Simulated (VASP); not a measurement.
# B2Se (P-3m1) in VASP: single point with PBE

Aim: the single point of B2Se with PBE.

Everything below comes from runs of VASP 6.6.1. Logs are shortened: lines on timing, memory, paths and dates and some standing lists are left out, and cuts for length are marked.

### 1 The cell of the first run

The typed cell holds 3 atoms: a = 3.037 Å, b = 3.037 Å, c = 4.324 Å, α = 90.00°, β = 90.00°, γ = 120.00°.

The cell was generated, and may not be a known phase.

### 2 Single point, PBE

File INCAR:

```
PREC = Accurate
ENCUT = 500
EDIFF = 1E-6
ISMEAR = 0
SIGMA = 0.1
LREAL = F
LASPH = T
NELM = 120
ALGO = Normal
ISIF = 2
LWAVE = F
LCHARG = T
GGA = PE
LELF = T
LVHAR = T
NBANDS = 13
GGA_COMPAT = F
```

File KPOINTS:

```
Automatic mesh
0
Gamma
  6 6 4
```

File POSCAR:

```
B2Se
1.0
    3.0371994005     -0.0000000028      0.0000000000
   -1.5185996979      2.6302918386      0.0000000000
    0.0000000000      0.0000000000      4.3239090285
B Se
2 1
Direct
    0.3333333333      0.6666666667      0.4988681172
    0.6666666667      0.3333333333      0.5011318828
    0.0000000000      0.0000000000      0.0000000000
```

Potentials or basis: VASP PAW PBE potentials, release 64 (B, Se).

Started as:

```bash
$ cat potpaw_PBE.64/B/POTCAR potpaw_PBE.64/Se/POTCAR > POTCAR
$ mpirun -np 1 vasp_std > vasp.out
```

OUTCAR:

```text
PREC = Accurate
   ENCUT = 500
   EDIFF = 1E-6
   ISMEAR = 0
   LREAL = F
   LASPH = T
   NELM = 120
   ISIF = 2
   GGA = PE

 ion  position               nearest neighbor table
   1  0.333  0.667  0.499-   2 1.75   2 1.75   2 1.75
   2  0.667  0.333  0.501-   1 1.75   1 1.75   1 1.75
   3  0.000  0.000  0.000-

  LATTYP: Found a hexagonal cell.
 ALAT       =     3.0371994005
 C/A-ratio  =     1.4236500336

  Lattice vectors:

 A1 = (   3.0371994005,  -0.0000000028,   0.0000000000)
 A2 = (  -1.5185996979,   2.6302918386,   0.0000000000)
 A3 = (   0.0000000000,   0.0000000000,   4.3239090285)

Analysis of symmetry for initial positions (statically):
=====================================================================
 Subroutine PRICEL returns:
 Original cell was already a primitive cell.

 Routine SETGRP: Setting up the symmetry group for a
 hexagonal supercell.

 Subroutine GETGRP returns: Found 12 space group operations
 (whereof 12 operations were pure point group operations)
 out of a pool of 24 trial point group operations.

The static configuration has the point symmetry D_3d.

Analysis of symmetry for dynamics (positions and initial velocities):
=====================================================================
 Subroutine PRICEL returns:
 Original cell was already a primitive cell.

 Routine SETGRP: Setting up the symmetry group for a
 hexagonal supercell.

 Subroutine GETGRP returns: Found 12 space group operations
 (whereof 12 operations were pure point group operations)
 out of a pool of 24 trial point group operations.

The dynamic configuration has the point symmetry D_3d.

 Subroutine INISYM returns: Found 12 space group operations
 (whereof 12 operations are pure point group operations),
 and found     1 'primitive' translations

----------------------------------------------------------------------------------------

                                     Primitive cell

  volume of cell :      34.5425

  direct lattice vectors                    reciprocal lattice vectors
     3.037199401 -0.000000003  0.000000000     0.329250691  0.190092975  0.000000000
    -1.518599698  2.630291839  0.000000000     0.000000000  0.380185950  0.000000000
     0.000000000  0.000000000  4.323909029     0.000000000  0.000000000  0.231272211

  length of vectors
     3.037199401  3.037199401  4.323909029     0.380185950  0.380185950  0.231272211

  position of ions in fractional coordinates (direct lattice)
     0.333333333  0.666666667  0.498868117
     0.666666667  0.333333333  0.501131883
     0.000000000  0.000000000  0.000000000

  ion indices of the primitive-cell ions
   primitive index   ion index
                 1           1
                 2           2
                 3           3

----------------------------------------------------------------------------------------

 KPOINTS: Automatic mesh

Automatic generation of k-mesh.
 Grid dimensions read from file:
 generate k-points for:    6    6    4

 Generating k-lattice:

  Cartesian coordinates                     Fractional coordinates (reciprocal lattice)
     0.054875115  0.031682162  0.000000000     0.166666667 -0.000000000  0.000000000
     0.000000000  0.063364325  0.000000000    -0.000000000  0.166666667  0.000000000
     0.000000000  0.000000000  0.057818053     0.000000000  0.000000000  0.250000000

  Length of vectors
     0.063364325  0.063364325  0.057818053

  Shift w.r.t. Gamma in fractional coordinates (k-lattice)
     0.000000000  0.000000000  0.000000000

 Subroutine IBZKPT returns following result:
 ===========================================

 Found     24 irreducible k-points:

 Following reciprocal coordinates:
            Coordinates               Weight
  0.000000  0.000000  0.000000      1.000000
  0.166667  0.000000  0.000000      6.000000
  0.333333 -0.000000  0.000000      6.000000
  0.500000  0.000000  0.000000      3.000000
  0.166667  0.166667  0.000000      6.000000
  0.333333  0.166667  0.000000     12.000000
[... 16 lines left out ...]
  0.333333  0.166667  0.500000     12.000000
  0.333333  0.333333  0.500000      2.000000
   k-points           NKPTS =     24   k-points in BZ     NKDIM =     24   number of bands    NBANDS=     13
   number of dos      NEDOS =    301   number of ions     NIONS =      3
   total plane-waves  NPLWV =  18432
   dimension x,y,z NGX =    24 NGY =   24 NGZ =   32
   dimension x,y,z NGXF=    48 NGYF=   48 NGZF=   64
   ions per type =               2   1
   NGX,Y,Z   is equivalent  to a cutoff of  13.14, 13.14, 12.30 a.u.
   NGXF,Y,Z  is equivalent  to a cutoff of  26.27, 26.27, 24.61 a.u.
 SYSTEM =  unknown system
   PREC   = accura    normal or accurate (medium, high low for compatibility)
   ISTART =      0    job   : 0-new  1-cont  2-samecut
   ICHARG =      2    charge: 1-file 2-atom 10-const
   ISPIN  =      1    spin polarized calculation?
   LNONCOLLINEAR =      F non collinear calculations
   LSORBIT =      F    spin-orbit coupling
   LASPH  =      T    aspherical Exc in radial PAW
   ENCUT  =  500.0 eV  36.75 Ry    6.06 a.u.   5.54  5.54  7.88*2*pi/ulx,y,z
   NELM   =    120;   NELMIN=  2; NELMDL= -5     # of ELM steps
   EDIFF  = 0.1E-05   stopping-criterion for ELM
   LREAL  =      F    real-space projection
   EDIFFG = 0.1E-04   stopping-criterion for IOM
   NSW    =      0    number of steps for IOM
   IBRION =     -1    ionic relax: 0-MD 1-quasi-New 2-CG
   NFREE  =      0    steps in history (QN), initial steepest desc. (CG)
   ISIF   =      2    stress and relaxation
   ISYM   =      2    0-nonsym 1-usesym 2-fastsym
   POTIM  = 0.5000    time-step for ionic-motion
   TEBEG  =    0.0;   TEEND  =   0.0 temperature during run
   PSTRESS=    0.0 pullay stress
   NELECT =      12.0000    total number of electrons
   NUPDOWN=      -1.0000    fix difference up-down
   EMIN   =  10.00;   EMAX   =-10.00  energy-range for DOS
   EFERMI =   0.00;   METHOD = LEGACY
   ISMEAR =     0;   SIGMA  =   0.10  broadening in eV -4-tet -1-fermi 0-gaus
   EFERMI_NEDOS =   21; number of points for ismear=-14 and -15
   IALGO  =     38    algorithm
   IMIX   =      4    mixing-type and parameters
     AMIX     =   0.40;   BMIX     =  1.00
     AMIX_MAG =   1.60;   BMIX_MAG =  1.00
  volume/ion in A,a.u.               =      11.51        77.70
  Fermi-wavevector in a.u.,A,eV,Ry     =   1.150846  2.174784 18.020197  1.324447
  Thomas-Fermi vector in A             =   2.287508
   LORBIT       =      0    0 simple, 1 ext, 2 COOP (PROOUT), +10 PAW based schemes
   GGA     = PE    functional components
   LHFCALC =     F    Hartree Fock is set to
   AEXX    =    0.0000 exact exchange contribution
   IVDW    =     0    specifies the selected vdW correction
   LEPSILON=     F    determine dielectric tensor
   LRPA    =     F    only Hartree local field effects (RPA)
 non-spin polarized calculation
 Gauss-broadening in eV      SIGMA  =   0.10
  energy-cutoff  :      500.00
  volume of cell :       34.54
 maximum number of plane-waves:       915
 NGX is ok and might be reduce to    24
   NGX = 11   NGY = 11   NGZ = 15

 number of electron      12.0000000 magnetization

 Free energy of the ion-electron system (eV)
  ---------------------------------------------------
  ext. energy  EPLUGINS =         0.00000000
  ---------------------------------------------------
  free energy    TOTEN  =       -14.19228597 eV

  energy without entropy =      -14.17863811  energy(sigma->0) =      -14.18546204

 E-fermi :   6.0544     XC(G=0): -11.2641

 val. band max:        6.0491145967   @ k =   0.1667   0.1667   0.2500
 cond. band min:       6.0849037875   @ k =   0.3333   0.1667   0.0000
 fundamental gap:      0.0357891908
 Fermi energy:         6.0543943915

 k-point     1 :       0.0000    0.0000    0.0000
  band No.  band energies     occupation
      1     -10.2067      2.00000
      2      -2.8986      2.00000
      3      -0.9072      2.00000
      4       6.7073      0.00000
      5       6.7073      0.00000
      6       7.6239      0.00000
      7       7.6239      0.00000
      8      11.4467      0.00000
      9      14.5265      0.00000
     10      14.8173      0.00000
     11      14.8173      0.00000
     12      15.3872      0.00000
     13      15.9551      0.00000

 k-point     2 :       0.1667    0.0000    0.0000
  band No.  band energies     occupation
      1      -9.7162      2.00000
      2      -2.5649      2.00000
      3      -0.3470      2.00000
      4       3.9024      2.00000
      5       5.2395      2.00000
      6       6.6265      0.00000
      7       8.1556      0.00000
      8      10.6233      0.00000
      9      13.0998      0.00000
     10      14.1423      0.00000
     11      15.8910      0.00000
     12      16.3095      0.00000
     13      17.1549      0.00000

 k-point     3 :       0.3333   -0.0000    0.0000
  band No.  band energies     occupation
      1      -8.3674      2.00000
      2      -2.0995      2.00000
      3       0.6221      2.00000
      4       1.2877      2.00000
      5       3.8543      2.00000
      6       4.2982      2.00000
      7       7.7388      0.00000
      8       7.7973      0.00000
      9      11.0378      0.00000
     10      12.2032      0.00000
     11      16.9241      0.00000
     12      18.3041      0.00000
     13      19.3119      0.00000
[... 305 lines left out ...]
 k-point    23 :       0.3333    0.1667    0.5000
  band No.  band energies     occupation
      1      -6.9035      2.00000
      2      -2.6075      2.00000
      3      -0.1984      2.00000
      4       0.1144      2.00000
      5       2.5361      2.00000
      6       3.3571      2.00000
      7       7.6099      0.00000
      8       9.5484      0.00000
      9      11.4113      0.00000
     10      14.6310      0.00000
     11      16.5574      0.00000
     12      17.0385      0.00000
     13      19.9044      0.00000

 k-point    24 :       0.3333    0.3333    0.5000
  band No.  band energies     occupation
      1      -6.3284      2.00000
      2      -0.3610      2.00000
      3      -0.3610      2.00000
      4      -0.2889      2.00000
      5       0.5714      2.00000
      6       0.5714      2.00000
      7       8.0200      0.00000
      8      11.0267      0.00000
      9      11.0267      0.00000
     10      16.7137      0.00000
     11      16.7137      0.00000
     12      18.0698      0.00000
     13      19.9617      0.00000

------------------------ aborting loop because EDIFF is reached ----------------------------------------

  FORCE on cell =-STRESS in cart. coord.  units (eV):
  Direction    XX          YY          ZZ          XY          YZ          ZX
  --------------------------------------------------------------------------------------
  -------------------------------------------------------------------------------------
  Total        0.0149825      0.0149825     -0.0523080     -0.0000000      0.0000000     -0.0000000
  in kB        0.6949305      0.6949305     -2.4261894     -0.0000000      0.0000000     -0.0000000
  external PRESSURE =      -0.3454428 kB  Pullay stress =       0.0000000 kB

 VOLUME and BASIS-vectors are now :
 -----------------------------------------------------------------------------
  energy-cutoff  :      500.00
  volume of cell :       34.54
      direct lattice vectors                 reciprocal lattice vectors
     3.037199401 -0.000000003  0.000000000     0.329250691  0.190092975  0.000000000
    -1.518599698  2.630291839  0.000000000     0.000000000  0.380185950  0.000000000
     0.000000000  0.000000000  4.323909029     0.000000000  0.000000000  0.231272211

 POSITION                                       TOTAL-FORCE (eV/Angst)
 -----------------------------------------------------------------------------------
      0.00000      1.75353      2.15706         0.000000      0.000000      0.026387
      1.51860      0.87676      2.16685        -0.000000      0.000000     -0.026387
      0.00000      0.00000      0.00000         0.000000     -0.000000      0.000000
 -----------------------------------------------------------------------------------
    total drift:                                0.000000     -0.000000      0.000000

  FREE ENERGIE OF THE ION-ELECTRON SYSTEM (eV)
  ---------------------------------------------------
  free  energy   TOTEN  =       -14.1922859681 eV

  energy  without entropy=      -14.1786381114  energy(sigma->0) =      -14.18546204
```

Wall time 9.9 s (1 thread of Intel Xeon 8481C, shared host); peak memory 0.15 GiB.

What came out:

```
Free energy            : -14.1923 eV
Pressure               : 0.0 GPa
Largest force          : 0.026 eV/Å
Band gap on the k mesh : zero (bands 6 and 7 overlap by 3.65 eV)
```

Forces on the atoms (eV/Å):
```
B    0.000  0.000  0.026
B    0.000  0.000 -0.026
Se   0.000  0.000  0.000
```

Levels at points of the mesh, in eV from the Fermi level:
```
           k point  band 2  band 3  band 4  band 5  band 6  band 7  band 8  band 9  band 10  band 11
(0.00, 0.00, 0.00)   -8.95   -6.96    0.65    0.65    1.57    1.57    5.39    8.47     8.76     8.76
(0.50, 0.00, 0.00)   -9.13   -5.48   -3.36   -2.84   -2.70   -0.93    1.39    4.26     5.65    10.76
(0.00, 0.00, 0.50)  -12.01   -0.38    0.15    0.75    0.75    1.91    1.91    7.25     7.25     9.01
(0.50, 0.00, 0.50)   -7.81   -7.64   -7.14   -1.79   -0.32    0.94    2.91    3.85     7.11     9.16
```

Caveat: the k points lie up to 0.40 Å⁻¹ apart, too coarse for converged energies and pressures of a metal.

The gap in the log of VASP goes by the Fermi energy; the results here count the filled bands.